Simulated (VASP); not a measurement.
Set up this calculation in VASP 6.6.1, as the native input.

- Task: single point
- Functional: LDA
- Potentials or basis: VASP PAW LDA potentials, release 64 (Ta_pv)
- Cutoff: 520 eV
- k mesh: 10 × 10 × 1
- Occupations: fermi-dirac, width 0.05 eV
- Spin: no spin polarisation
- Dipole correction: yes
- Electric field (eV/Å): -0.3 eV/Å
- Further INCAR settings: ALGO = Normal; EDIFF = 1e-06; NBANDS = 36; EFIELD = -0.3

The structure of Ta lies in POSCAR:

```
Ta
1.0
    4.6002256691      0.0000000000      0.0000000000
   -2.3001128346      3.9839122926      0.0000000000
    0.0000000000      0.0000000000     19.7561000000
Ta
5
Direct
    0.8333333333      0.1666666667      0.4169545150
    0.1666666667      0.8333333333      0.4556693267
    0.5000000000      0.5000000000      0.4999999459
    0.8333333333      0.1666666667      0.5443306958
    0.1666666667      0.8333333333      0.5830455166
```

One way to write it, as run:

INCAR

```
ALGO = Normal
DIPOL = 0.5 0.5 0.500
EDIFF = 1E-6
EFIELD = -0.3
ENCUT = 520
GGA = CA
IDIPOL = 3
ISIF = 2
ISMEAR = -1
LASPH = True
LCHARG = False
LDIPOL = True
LREAL = False
LWAVE = False
NBANDS = 36
NELM = 100
PREC = Accurate
SIGMA = 0.05
```

KPOINTS

```
k-points
0
Gamma
  10 10 1
```

Potentials or basis: VASP PAW LDA potentials, release 64 (Ta_pv).

Command:

```console
$ cat potpaw_LDA.64/Ta_pv/POTCAR > POTCAR
$ mpirun -np 1 vasp_std > vasp.out
```

It gave:

```yaml
Largest_force: 0.153 eV/Å
Band_gap_on_the_k_mesh: zero (an odd number of electrons rules out a gap without spin polarisation)
```

Caveat: spin-orbit coupling is left out, which moves the levels of the heavy elements.

Wall time 6.6 min on 1 thread of Intel(R) Xeon(R) Platinum 8375C CPU @ 2.90GHz (Ice Lake), with other jobs on the host, peak memory 0.41 GiB.
